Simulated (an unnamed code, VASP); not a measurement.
**One calculation of NbN, two programs**

```
CELL_PARAMETERS angstrom
0.00000 2.22338 2.22338
2.22338 0.00000 2.22338
2.22338 2.22338 0.00000
ATOMIC_POSITIONS crystal
Nb 0.50000 0.50000 0.50000
N 0.00000 0.00000 0.00000
```

Change from the starting cell: volume scaled by 1.04, ions relaxed.

Alike in both runs: task relaxation of the atoms; functional PBE; k mesh 18 × 18 × 18; occupations fermi-dirac, width 0.05 eV; collinear spin.

|  | VASP | unnamed code |
| --- | --- | --- |
| version | VASP 6.6.1 | unnamed code |
| potentials or method | VASP PAW PBE potentials, release 64 (Nb_sv, N) | plane-wave PAW, scalar-relativistic |
| plane-wave cutoff (eV) | 520 | 420 |
| valence electrons in the cell | 18 | 18 |

```tsv
	VASP	unnamed code	unnamed code less VASP
net moment per atom (μB)	0.00	0.00	0.000
```

The unnamed code's warnings: seeded moment not kept, stress scf threshold loose.

Noted on VASP's run: the relaxation stopped at its first step, so nothing moved.

Run times:

- unnamed code: 12 s of wall time on 1 thread of an Intel Xeon Platinum 8488C (Sapphire Rapids), started by `dft run input.yaml --threads 1 --pin off --max-ram 3072MiB --backend cpu --events-out ev --progress --plain --runs-dir out`.

Each time is that of a single run on a shared host, so it is rough. The unnamed code's time covers its whole relaxation. The unnamed code was a development build. These times show the scale of the cost.
